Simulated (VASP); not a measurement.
Here is a VASP 6.6.1 calculation.

INCAR

```
SYSTEM = BiBF2
PREC = Accurate
ENCUT = 520
EDIFF = 1E-6
ISMEAR = 0
SIGMA = 0.1
LREAL = .False.
LASPH = .True.
NELM = 120
ALGO = Normal
ISIF = 2
LWAVE = .False.
LCHARG = .True.
LDIPOL = .True.
IDIPOL = 3
DIPOL = 0.5 0.5 0.495
GGA = PE
IVDW = 12
LELF = .True.
LVHAR = .True.
LVACPOTAV = .True.
NBANDS = 24
GGA_COMPAT = .False.
NELMDL = -8
```

File KPOINTS:

```
Automatic mesh
0
Gamma
  6 6 1
  0 0 0
```

File POSCAR:

```
BiBF2
1.0
    4.0848147690      0.0000000000      0.0000000000
   -2.0424073845      3.5375533597      0.0000000000
    0.0000000000      0.0000000000     32.0000000000
B Bi F
1 1 2
Direct
    0.3333333333      0.6666666667      0.5103731969
    0.6666666667      0.3333333333      0.4896281635
    0.3333333333      0.6666666667      0.5534181523
    0.6666666667      0.3333333333      0.4265804873
```

Potentials or basis: VASP PAW PBE potentials, release 64 (B, Bi_d, F).

Command:

```bash
$ cat potpaw_PBE.64/B/POTCAR potpaw_PBE.64/Bi_d/POTCAR potpaw_PBE.64/F/POTCAR > POTCAR
$ mpirun -np 1 vasp_std > vasp.out
```

Question: Estimate the dispersion energy per atom.

Answer: -0.089 eV.

Question: Predict the largest force.

Answer: 0.228 eV/Å.

Question: What does it give for the band gap on the k mesh?

Answer: 0.11 eV.

Forces in eV/Å, atoms in the order of the input:
```
B    0.000  0.000 -0.228
Bi   0.000  0.000  0.135
F    0.000  0.000  0.225
F    0.000  0.000 -0.132
```

Caveat: spin-orbit coupling is left out, which moves the levels of the heavy elements.

Time and hardware: the PBE+D3(BJ) single point behind this (4 atoms in its input) took 3.3 min (wall time) on one MPI rank of Intel Xeon 8481C. The host was shared with other jobs.
